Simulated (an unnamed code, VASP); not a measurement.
## One calculation of C, two programs

```
CELL_PARAMETERS angstrom
-4.91212 -2.83601 6.69402
4.91212 -2.83601 6.69402
0.00000 5.67202 6.69402
ATOMIC_POSITIONS crystal
C 0.41657 0.16805 0.16641
C 0.68032 0.40234 0.16602
C 0.91634 0.66788 0.16621
C 0.66405 0.16196 0.42167
C 0.91603 0.41755 0.41591
C 0.91624 0.16776 0.66617
C 0.16610 0.41762 0.16601
C 0.41678 0.66586 0.16628
C 0.66688 0.91839 0.16673
C 0.16617 0.16768 0.41605
C 0.42007 0.41527 0.41317
C 0.66643 0.66795 0.41629
C 0.91280 0.91299 0.42158
C 0.41430 0.16585 0.66812
C 0.66630 0.41778 0.66615
C 0.91666 0.66316 0.66799
C 0.66666 0.16817 0.91653
C 0.92140 0.41202 0.91490
C 0.15331 0.92944 0.16604
C 0.16614 0.66900 0.41310
C 0.41656 0.91807 0.41642
C 0.16900 0.41802 0.66113
C 0.41638 0.66789 0.66628
C 0.66363 0.91267 0.67133
C 0.16321 0.17046 0.91500
C 0.41637 0.41787 0.91628
C 0.66738 0.66212 0.91886
C 0.91658 0.91810 0.91645
C 0.16633 0.91788 0.66621
C 0.16629 0.66781 0.91621
C 0.41320 0.91648 0.91894
C 0.58341 0.08495 0.08324
C 0.85201 0.31868 0.07766
C 0.82431 0.07339 0.34900
C 0.06976 0.10116 0.07770
C 0.33292 0.33447 0.08281
C 0.58835 0.57564 0.08462
C 0.83329 0.83480 0.08311
C 0.33304 0.08458 0.33290
C 0.58633 0.32908 0.33289
C 0.83285 0.58436 0.33269
C 0.57994 0.07932 0.58838
C 0.83275 0.33428 0.58259
C 0.83315 0.08467 0.83298
C 0.08282 0.58432 0.08269
C 0.32660 0.83745 0.08465
C 0.08253 0.33405 0.33238
C 0.33407 0.58310 0.33132
C 0.58326 0.83478 0.33308
C 0.08284 0.08436 0.58268
C 0.33565 0.33241 0.58003
C 0.58297 0.58447 0.58278
C 0.83017 0.82886 0.58826
C 0.33053 0.08311 0.83477
C 0.58304 0.33454 0.83290
C 0.83393 0.57937 0.83466
C 0.07995 0.83527 0.33278
C 0.08324 0.58457 0.57995
C 0.33302 0.83457 0.58286
C 0.08720 0.33620 0.82476
C 0.33292 0.58445 0.83282
C 0.58069 0.82972 0.83756
C 0.08296 0.83451 0.83285
```

Alike in both runs: task single point; functional PBE; k mesh 3 × 3 × 3; occupations gaussian, width 0.05 eV; collinear spin.

```csv
,VASP,unnamed code
version,VASP 6.6.1,unnamed code
potentials or method,"VASP PAW PBE potentials, release 64 (C)","scalar-relativistic, plane waves, PAW"
plane-wave cutoff (eV),520,420
valence electrons in the cell,252,252
```

```tsv
	VASP	unnamed code	unnamed code less VASP
gap on the k mesh at the Fermi level (eV)	none	none	-
rms of the force components (eV/Å)	0.010	0.005	-0.0045
net moment per atom (μB)	0.02	0.02	0.000
size of the moment on the site where the two differ most (μB)	0.52	0.33	-0.191
```

Site moments also hang on the region over which each program counts them. Atom by atom the forces differ by 0.007 eV/Å (rms over components). A gap of «none» marks a metal or a gap that the smearing closes. The unnamed code's warnings: moment headroom below auto, stability check not made.

Run times:

|  | VASP | unnamed code |
| --- | --- | --- |
| wall time | not given | 239 s |
| run on | 1 MPI rank | 4 threads |
| processor | AMD EPYC 7R13 (Zen 3) | Arm Neoverse N1 |
| GPUs | 1 NVIDIA H100 GPU | none |
| launch command | `mpirun -np 1 vasp_std > vasp.out` | `dft run input.yaml --threads 4 --pin off --max-ram 10240MiB --backend cpu --events-out ev --progress --plain --runs-dir out` |

Each run was timed once on a host shared with other jobs, which can slow it. A run may also have computed things that aren't shown. The unnamed code was a development build. These times show the scale of the cost.
